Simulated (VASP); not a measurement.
# HgS (P3_221) in VASP: notebook, part 2 of 2

VASP 6.6.1. Earlier steps stand in the parts before.

### 3 Single point, PBEsol

This run uses another cell than the first one, of 23.26 Å³/atom.

The input, INCAR:

```
SYSTEM = HgS
ALGO = Normal ; EDIFF = 1E-6
ENCUT = 550 ; GGA = PS
GGA_COMPAT = .FALSE. ; ISIF = 2
ISMEAR = 0 ; LASPH = .TRUE.
LCHARG = .FALSE. ; LREAL = .FALSE.
LWAVE = .FALSE. ; NBANDS = 48
NELM = 120 ; PREC = Accurate
SIGMA = 0.02
```

The input, KPOINTS:

```
k-points
0
G
  9 9 4
  0 0 0
```

The input, POSCAR:

```
HgS
1.0
    4.1388774191      0.0000000000      0.0000000000
   -2.0694387096      3.5843729881      0.0000000000
    0.0000000000      0.0000000000      9.4077531056
Hg S
3 3
Direct
    0.7101265002      0.0000000000      0.6666666667
    0.0000000000      0.7101265002      0.3333333333
    0.2898734998      0.2898734998      0.0000000000
    0.4998006935      0.0000000000      0.1666666667
    0.0000000000      0.4998006935      0.8333333333
    0.5001993065      0.5001993065      0.5000000000
```

Potentials or basis: VASP PAW PBE potentials, release 64 (Hg_sv_GW, S).

On the command line:

```
> cat potpaw_PBE.64/Hg_sv_GW/POTCAR potpaw_PBE.64/S/POTCAR > POTCAR
> mpirun -np 1 vasp_std > vasp.out
```

OUTCAR:

```text
SYSTEM = HgS
   EDIFF = 1E-6
   ENCUT = 550
   GGA = PS
   ISIF = 2
   ISMEAR = 0
   LASPH = .TRUE.
   LREAL = .FALSE.
   NELM = 120
   PREC = Accurate

 ion  position               nearest neighbor table
   1  0.710  0.000  0.667-   5 2.39   6 2.39
   2  0.000  0.710  0.333-   4 2.39   6 2.39
   3  0.290  0.290  0.000-   5 2.39   4 2.39
   4  0.500  0.000  0.167-   2 2.39   3 2.39
   5  0.000  0.500  0.833-   1 2.39   3 2.39
   6  0.500  0.500  0.500-   2 2.39   1 2.39

  LATTYP: Found a hexagonal cell.
 ALAT       =     4.1388774191
 C/A-ratio  =     2.2730204722

  Lattice vectors:

 A1 = (   4.1388774191,   0.0000000000,   0.0000000000)
 A2 = (  -2.0694387096,   3.5843729881,   0.0000000000)
 A3 = (   0.0000000000,   0.0000000000,   9.4077531056)

Analysis of symmetry for initial positions (statically):
=====================================================================
 Subroutine PRICEL returns:
 Original cell was already a primitive cell.

 Routine SETGRP: Setting up the symmetry group for a
 hexagonal supercell.

 Subroutine GETGRP returns: Found  6 space group operations
 (whereof  2 operations were pure point group operations)
 out of a pool of 24 trial point group operations.

The static configuration has the point symmetry C_2 .
 The point group associated with its full space group is D_3 .

Analysis of symmetry for dynamics (positions and initial velocities):
=====================================================================
 Subroutine PRICEL returns:
 Original cell was already a primitive cell.

 Routine SETGRP: Setting up the symmetry group for a
 hexagonal supercell.

 Subroutine GETGRP returns: Found  6 space group operations
 (whereof  2 operations were pure point group operations)
 out of a pool of 24 trial point group operations.

The dynamic configuration has the point symmetry C_2 .
 The point group associated with its full space group is D_3 .

 Subroutine INISYM returns: Found  6 space group operations
 (whereof  2 operations are pure point group operations),
 and found     1 'primitive' translations

----------------------------------------------------------------------------------------

                                     Primitive cell

  volume of cell :     139.5667

  direct lattice vectors                    reciprocal lattice vectors
     4.138877419  0.000000000  0.000000000     0.241611408  0.139494411  0.000000000
    -2.069438710  3.584372988  0.000000000     0.000000000  0.278988823  0.000000000
     0.000000000  0.000000000  9.407753106     0.000000000  0.000000000  0.106295307

  length of vectors
     4.138877419  4.138877419  9.407753106     0.278988823  0.278988823  0.106295307

  position of ions in fractional coordinates (direct lattice)
     0.710126500  0.000000000  0.666666667
     0.000000000  0.710126500  0.333333333
     0.289873500  0.289873500  0.000000000
     0.499800693  0.000000000  0.166666667
     0.000000000  0.499800693  0.833333333
     0.500199307  0.500199307  0.500000000

  ion indices of the primitive-cell ions
   primitive index   ion index
                 1           1
                 2           2
                 3           3
                 4           4
[... 30 lines left out ...]
            Coordinates               Weight
  0.000000  0.000000  0.000000      1.000000
  0.111111  0.000000  0.000000      6.000000
  0.222222 -0.000000  0.000000      6.000000
  0.333333 -0.000000  0.000000      6.000000
  0.444444 -0.000000  0.000000      6.000000
  0.111111  0.111111  0.000000      6.000000
[... 16 lines left out ...]
  0.222222  0.111111  0.250000     12.000000
 -0.111111  0.333333  0.250000     12.000000
 [... further k-points ...]
   k-points           NKPTS =     43   k-points in BZ     NKDIM =     43   number of bands    NBANDS=     48
   number of dos      NEDOS =    301   number of ions     NIONS =      6
   total plane-waves  NPLWV =  73728
   dimension x,y,z NGX =    32 NGY =   32 NGZ =   72
   dimension x,y,z NGXF=    64 NGYF=   64 NGZF=  144
   ions per type =               3   3
   NGX,Y,Z   is equivalent  to a cutoff of  12.85, 12.85, 12.72 a.u.
   NGXF,Y,Z  is equivalent  to a cutoff of  25.71, 25.71, 25.45 a.u.
 SYSTEM =  HgS
   PREC   = accura    normal or accurate (medium, high low for compatibility)
   ISTART =      0    job   : 0-new  1-cont  2-samecut
   ICHARG =      2    charge: 1-file 2-atom 10-const
   ISPIN  =      1    spin polarized calculation?
   LNONCOLLINEAR =      F non collinear calculations
   LSORBIT =      F    spin-orbit coupling
   LASPH  =      T    aspherical Exc in radial PAW
   ENCUT  =  550.0 eV  40.42 Ry    6.36 a.u.   7.91  7.91 17.99*2*pi/ulx,y,z
   NELM   =    120;   NELMIN=  2; NELMDL= -5     # of ELM steps
   EDIFF  = 0.1E-05   stopping-criterion for ELM
   LREAL  =      F    real-space projection
   EDIFFG = 0.1E-04   stopping-criterion for IOM
   NSW    =      0    number of steps for IOM
   IBRION =     -1    ionic relax: 0-MD 1-quasi-New 2-CG
   NFREE  =      0    steps in history (QN), initial steepest desc. (CG)
   ISIF   =      2    stress and relaxation
   ISYM   =      2    0-nonsym 1-usesym 2-fastsym
   POTIM  = 0.5000    time-step for ionic-motion
   TEBEG  =    0.0;   TEEND  =   0.0 temperature during run
   PSTRESS=    0.0 pullay stress
   NELECT =      78.0000    total number of electrons
   NUPDOWN=      -1.0000    fix difference up-down
   EMIN   =  10.00;   EMAX   =-10.00  energy-range for DOS
   EFERMI =   0.00;   METHOD = LEGACY
   ISMEAR =     0;   SIGMA  =   0.02  broadening in eV -4-tet -1-fermi 0-gaus
   EFERMI_NEDOS =   21; number of points for ismear=-14 and -15
   IALGO  =     38    algorithm
   IMIX   =      4    mixing-type and parameters
     AMIX     =   0.40;   BMIX     =  1.00
     AMIX_MAG =   1.60;   BMIX_MAG =  1.00
  volume/ion in A,a.u.               =      23.26       156.97
  Fermi-wavevector in a.u.,A,eV,Ry     =   1.348484  2.548265 24.740959  1.818409
  Thomas-Fermi vector in A             =   2.476149
   LORBIT       =      0    0 simple, 1 ext, 2 COOP (PROOUT), +10 PAW based schemes
   GGA     = PS    functional components
   LHFCALC =     F    Hartree Fock is set to
   AEXX    =    0.0000 exact exchange contribution
   IVDW    =     0    specifies the selected vdW correction
   LEPSILON=     F    determine dielectric tensor
   LRPA    =     F    only Hartree local field effects (RPA)
 non-spin polarized calculation
 Gauss-broadening in eV      SIGMA  =   0.02
  energy-cutoff  :      550.00
  volume of cell :      139.57
 maximum number of plane-waves:      4122
   NGX = 15   NGY = 15   NGZ = 35

 number of electron      78.0000018 magnetization

 Free energy of the ion-electron system (eV)
  ---------------------------------------------------
  ext. energy  EPLUGINS =         0.00000000
  ---------------------------------------------------
  free energy    TOTEN  =       -15.94601883 eV

  energy without entropy =      -15.94601883  energy(sigma->0) =      -15.94601883

 E-fermi :   4.1044     XC(G=0): -10.3054

 val. band max:        3.9915138377   @ k =   0.0000   0.1111   0.2500
 cond. band min:       5.2392023491   @ k =   0.0000   0.0000   0.0000
 fundamental gap:      1.2476885115
 Fermi energy:         4.1044337615

 k-point     1 :       0.0000    0.0000    0.0000
  band No.  band energies     occupation
      1    -110.4178      2.00000
      2    -110.4178      2.00000
      3    -110.4178      2.00000
      4     -58.8488      2.00000
      5     -58.8488      2.00000
      6     -58.8475      2.00000
[... 1213 lines left out ...]
     47      10.7238      0.00000
     48      11.1499      0.00000

 [... further k-points ...]

------------------------ aborting loop because EDIFF is reached ----------------------------------------

  FORCE on cell =-STRESS in cart. coord.  units (eV):
  Direction    XX          YY          ZZ          XY          YZ          ZX
  --------------------------------------------------------------------------------------
  -------------------------------------------------------------------------------------
  Total       -0.1510233     -0.1510233     -0.1864730      0.0000000     -0.0000000      0.0000000
  in kB       -1.7336955     -1.7336955     -2.1406458      0.0000000     -0.0000000      0.0000000
  external PRESSURE =      -1.8693456 kB  Pullay stress =       0.0000000 kB

 VOLUME and BASIS-vectors are now :
 -----------------------------------------------------------------------------
  energy-cutoff  :      550.00
  volume of cell :      139.57
      direct lattice vectors                 reciprocal lattice vectors
     4.138877419  0.000000000  0.000000000     0.241611408  0.139494411  0.000000000
    -2.069438710  3.584372988  0.000000000     0.000000000  0.278988823  0.000000000
     0.000000000  0.000000000  9.407753106     0.000000000  0.000000000  0.106295307

 POSITION                                       TOTAL-FORCE (eV/Angst)
 -----------------------------------------------------------------------------------
      2.93913      0.00000      6.27184         0.007074      0.000000     -0.000000
     -1.46956      2.54536      3.13592        -0.003537      0.006126      0.000000
      0.59988      1.03901      0.00000        -0.003537     -0.006126      0.000000
      2.06861      0.00000      1.56796        -0.012953      0.000000      0.000000
     -1.03431      1.79147      7.83979         0.006477     -0.011218     -0.000000
      1.03513      1.79290      4.70388         0.006477      0.011218      0.000000
 -----------------------------------------------------------------------------------
    total drift:                               -0.000000     -0.000001      0.000000

  FREE ENERGIE OF THE ION-ELECTRON SYSTEM (eV)
  ---------------------------------------------------
  free  energy   TOTEN  =       -15.9460188291 eV

  energy  without entropy=      -15.9460188291  energy(sigma->0) =      -15.94601883
```

Run time: 5.7 min. Hardware: 1 thread of Intel Xeon Platinum 8259CL at 2.50GHz (Skylake/Cascade Lake), shared host; peak memory 0.43 GiB.

Results:

- Free energy: -15.9460 eV
- Pressure: -0.2 GPa
- Largest force: 0.013 eV/Å
- Band gap on the k mesh: 1.25 eV (least direct gap 1.28 eV)

Forces in eV/Å, atoms in the order of the input:
```
Hg   0.007  0.000  0.000
Hg  -0.004  0.006  0.000
Hg  -0.004 -0.006  0.000
S   -0.013  0.000  0.000
S    0.006 -0.011  0.000
S    0.006  0.011  0.000
```

Caveat: the PAW data sets were made with another functional, which shifts forces and pressure a little; spin-orbit coupling is left out, which moves the levels of the heavy elements. As with any semilocal functional, this PBEsol gap is likely too small.
